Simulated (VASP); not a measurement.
A run of VASP 6.6.1 is set up as follows.

Contents of INCAR:

```
SYSTEM = GaP
PREC     = Accurate       ! precision mode
ENCUT    = 400            ! plane-wave cutoff, eV
EDIFF    = 1E-6           ! SCF threshold, eV
ISMEAR   = 0              ! smearing method
SIGMA    = 0.05           ! smearing width, eV
LREAL    = .FALSE.        ! projectors in reciprocal space
LASPH    = .TRUE.         ! aspherical terms in the spheres
NELM     = 120            ! most SCF steps
ALGO     = Normal         ! electronic algorithm
ISIF     = 2              ! what is computed and relaxed
LWAVE    = .FALSE.        ! write WAVECAR
LCHARG   = .FALSE.        ! write CHGCAR
LDIPOL   = .TRUE.       
IDIPOL   = 3            
DIPOL    = 0.5 0.5 0.359
GGA      = PE             ! functional
IVDW     = 12             ! dispersion correction
NBANDS   = 26             ! bands
GGA_COMPAT= .FALSE.      
NELMDL   = -8
```

KPOINTS

```
regular mesh
0
G
  9 9 1
  0 0 0
```

POSCAR

```
GaP
1.0
    3.8810980839      0.0000000000      0.0000000000
   -1.9405490420      3.3611295353      0.0000000000
    0.0000000000      0.0000000000     18.2908070583
Ga P
2 2
Direct
    0.3333333333      0.6666666667      0.2676428390
    0.0000000000      1.0000000000      0.4729592866
    0.6666666667      0.3333333333      0.2460252293
    0.3333333333      0.6666666667      0.4513416769
```

Potentials or basis: VASP PAW PBE potentials, release 64 (Ga_d, P).

The run is started by

```sh
$ cat potpaw_PBE.64/Ga_d/POTCAR potpaw_PBE.64/P/POTCAR > POTCAR
$ mpirun -np 1 vasp_std > vasp.out
```

(1) What does it give for the dispersion energy per atom?

(2) Predict the largest force.

(3) What does it give for the band gap on the k mesh?

## Answers

(1) -0.187 eV.

(2) 0.272 eV/Å.

(3) 0.71 eV (least direct gap 1.04 eV).

Run time: the PBE+D3(BJ) single point behind this (4 atoms in its input) took 52 s of wall time on one MPI rank of Intel Xeon 6975P-C (Granite Rapids). The host was shared with other jobs, which can slow a run.
